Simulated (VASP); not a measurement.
ZrC:

```
Zr C
1.0
     0.00000    2.36500    2.36500
     2.36500    0.00000    2.36500
     2.36500    2.36500    0.00000
Zr C
1 1
Direct
  0.50000 0.50000 0.50000
  0.00000 0.00000 0.00000
```

- Program: VASP 6.6.1
- Task: relaxation of cell and atoms
- Functional: PBEsol
- Dispersion: D4
- Potentials or basis: VASP PAW PBE potentials, release 64 (Zr_sv, C)
- Cutoff: 600 eV
- k mesh: 10 × 10 × 10
- Occupations: fermi-dirac, width 0.05 eV
- Spin: no spin polarisation

At the start: pressure -10.0 GPa; volume 13.23 Å³/atom.

Question: Where does the relaxation end?

Answer: Over 4 steps the energy falls by 19.4 meV/atom and the volume is 12.63 Å³/atom (-4.5 %); space group Fm-3m (No. 225, to 0.1 Å) before and after.

The path:
```csv
step,energy change (eV),largest force (eV/Å),pressure (GPa),volume (Å³)
1,0.0000,0.0000,-10.04,26.46
2,0.0772,0.0000,21.32,23.41
3,-0.0388,0.0000,-0.24,25.29
4,-0.0388,0.0000,-0.02,25.27
```

Final structure:
```yaml
crystal:
  lattice:
    - [0.00000, 2.32907, 2.32907]
    - [2.32907, 0.00000, 2.32907]
    - [2.32907, 2.32907, 0.00000]
  atoms:
    - { symbol: Zr, position: [0.50000, 0.50000, 0.50000] }
    - { symbol: C, position: [0.00000, 0.00000, 0.00000] }
```

Caveat: the PAW data sets were made with another functional, which shifts forces and pressure a little.

The PBEsol+D4 cell relaxation behind this (2 atoms in its input) took 2 min of wall time on one MPI rank of Intel Xeon 8259CL. The command was `mpirun -np 1 vasp_std > vasp.out`. The host was shared with other jobs, which can slow a run.
